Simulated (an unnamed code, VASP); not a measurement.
# Na in VASP and in the unnamed code

```xyz
1
Lattice="-1.7704 1.7704 2.6557 1.7704 -1.7704 2.6557 1.7704 1.7704 -2.6557" Properties=species:S:1:pos:R:3 pbc="T T T"
Na    0.0000    0.0000    0.0000
```

Alike in both runs: task single point; functional PBEsol; k mesh 16 × 16 × 16; occupations gaussian, width 0.15 eV; no spin polarisation.

|  | VASP | unnamed code |
| --- | --- | --- |
| version | VASP 6.6.1 | unnamed code |
| potentials or method | VASP PAW PBE potentials, release 64 (Na_pv) | scalar-relativistic, plane waves, PAW |
| plane-wave cutoff (eV) | 520 | 520 |
| valence electrons in the cell | 7 | 9 |

```tsv
	VASP	unnamed code	unnamed code less VASP
gap on the k mesh at the Fermi level (eV)	none	none	-
pressure (GPa)	0.8	0.8	+0.03
traceless stress, the component that is largest in VASP (GPa)	-0.17	-0.17	+0.001
```

VASP's potentials were made for PBE, not for PBEsol. A gap of «none» marks a metal or a gap that the smearing closes. VASP's potentials hold 7 valence electrons a cell and the unnamed code's 9, so a difference there can come from the potentials and not from the codes.

How long it took:

- unnamed code: 6.6 s of wall time on 1 thread of an Arm Neoverse V1, started by `dft run input.yaml --threads 1 --pin off --max-ram 2048MiB --backend cpu --events-out ev --progress --plain --runs-dir out`.

Each run was timed once on a host shared with other jobs, which can slow it. A time includes anything else that the run computed. The unnamed code was a development build. These times show the scale of the cost.
